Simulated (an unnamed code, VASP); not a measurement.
**Two plane-wave programs on Pb**

The input INCAR:

```
ALGO = Normal
EDIFF = 1E-6
ENCUT = 520
ISIF = 2
ISMEAR = 0
LASPH = T
LCHARG = F
LREAL = F
LWAVE = F
NBANDS = 36
NELM = 80
PREC = Accurate
SIGMA = 0.1
```

KPOINTS

```
k-points
0
Gamma
  6 6 2
```

The input POSCAR:

```
Pb
1.0
    1.8633150468     -3.2255708329      0.0000000000
    1.8633150468      3.2255708329      0.0000000000
    0.0000000000      0.0000000000     10.2635629507
Pb
4
Direct
    0.0833017589      0.9166982411      0.7500092796
    0.5833017589      0.4166982411      0.2499907204
    0.9166982411      0.0833017589      0.2499907204
    0.4166982411      0.5833017589      0.7500092796
```

Input for the unnamed code:

```yaml
crystal:
  lattice:
    - [1.8633150468, -3.2255708329, 0.0]
    - [1.8633150468, 3.2255708329, 0.0]
    - [0.0, 0.0, 10.2635629507]
  atoms:
    - { symbol: Pb, position: [0.0833017589, 0.9166982411, 0.7500092796] }
    - { symbol: Pb, position: [0.5833017589, 0.4166982411, 0.2499907204] }
    - { symbol: Pb, position: [0.9166982411, 0.0833017589, 0.2499907204] }
    - { symbol: Pb, position: [0.4166982411, 0.5833017589, 0.7500092796] }
basis:
  ecutwfc: 420
kpoints:
  mp_grid: { grid: [6, 6, 2] }
hamiltonian:
  xc: lda
scf:
  occupations: { method: gaussian, width: 0.1 }
output:
  forces: true
  stress: true
  eigenvalues: true
```

Alike in both runs: task single point; functional LDA; k mesh 6 × 6 × 2; occupations gaussian, width 0.1 eV; no spin polarisation.

```csv
,VASP,unnamed code
version,VASP 6.6.1,unnamed code
potentials or method,"VASP PAW LDA potentials, release 64 (Pb_d)","scalar-relativistic, plane waves, PAW"
plane-wave cutoff (eV),520,420
valence electrons in the cell,56,56
```

|  | VASP | unnamed code | unnamed code less VASP |
| --- | --- | --- | --- |
| gap on the k mesh at the Fermi level (eV) | none | none | - |
| rms of the force components (eV/Å) | 0.014 | 0.014 | -0.0002 |

LDA's correlation is that of Perdew and Zunger in VASP and of Perdew and Wang (1992) in the unnamed code. Atom by atom the forces differ by 0.000 eV/Å (rms over components). A gap of «none» marks a metal or a gap that the smearing closes. The unnamed code's warnings: structure snapped to symmetry.

Spin-orbit coupling is off throughout.

Time and hardware:

- unnamed code: 24 s of wall time on 1 thread of an Intel Xeon at 2.5 GHz (Skylake/Cascade Lake), started by `dft run input.yaml --threads 1 --pin off --max-ram 2560MiB --backend cpu --events-out ev --progress --plain --runs-dir out`.

Each run was timed once on a shared host, so it is rough. A run may also have computed things that aren't shown. The unnamed code was a development build. These times show the scale of the cost.
